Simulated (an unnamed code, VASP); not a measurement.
## Two plane-wave programs on SnO

```
Sn O
1.0
     3.82015    0.00030    0.00000
    -0.00031    3.82015    0.00000
     0.00000    0.00000   22.22607
Sn O
4 4
Direct
  0.99995 0.99995 0.20246
  0.49995 0.49995 0.30878
  0.99995 0.49995 0.47840
  0.49995 0.99995 0.58472
  0.99995 0.49995 0.25562
  0.49995 0.99995 0.25562
  0.99994 0.99994 0.53156
  0.49994 0.49994 0.53156
```

Alike in both runs: task single point; functional PBE; dispersion D3(BJ); k mesh 7 × 7 × 1; occupations gaussian, width 0.05 eV; no spin polarisation.

```csv
,VASP,unnamed code
version,VASP 6.6.1,unnamed code
potentials or method,"VASP PAW PBE potentials, release 64 (Sn_d, O)","scalar-relativistic, plane waves, PAW"
plane-wave cutoff (eV),520,420
valence electrons in the cell,80,80
```

```csv
,VASP,unnamed code,unnamed code less VASP
gap on the k mesh at the Fermi level (eV),2.10,2.11,+0.009
least direct gap on the mesh (eV),2.31,2.32,+0.010
rms of the force components (eV/Å),0.033,0.008,-0.0250
```

The unnamed code's warnings: structure snapped to symmetry.

How long it took:

|  | VASP | unnamed code |
| --- | --- | --- |
| wall time | not given | 31 s |
| run on | 1 core | 2 threads |
| processor | virtual AMD Turin | Intel Xeon at 2.5 GHz (Skylake/Cascade Lake) |
| launch command | `mpirun -np 1 vasp_std > vasp.out` | `dft run input.yaml --threads 2 --pin off --max-ram 6144MiB --backend cpu --events-out ev --progress --plain --runs-dir out` |

Each run was timed once on a shared host, so it is rough. A run may also have computed things that aren't shown. The unnamed code was a development build. These times show the scale of the cost.
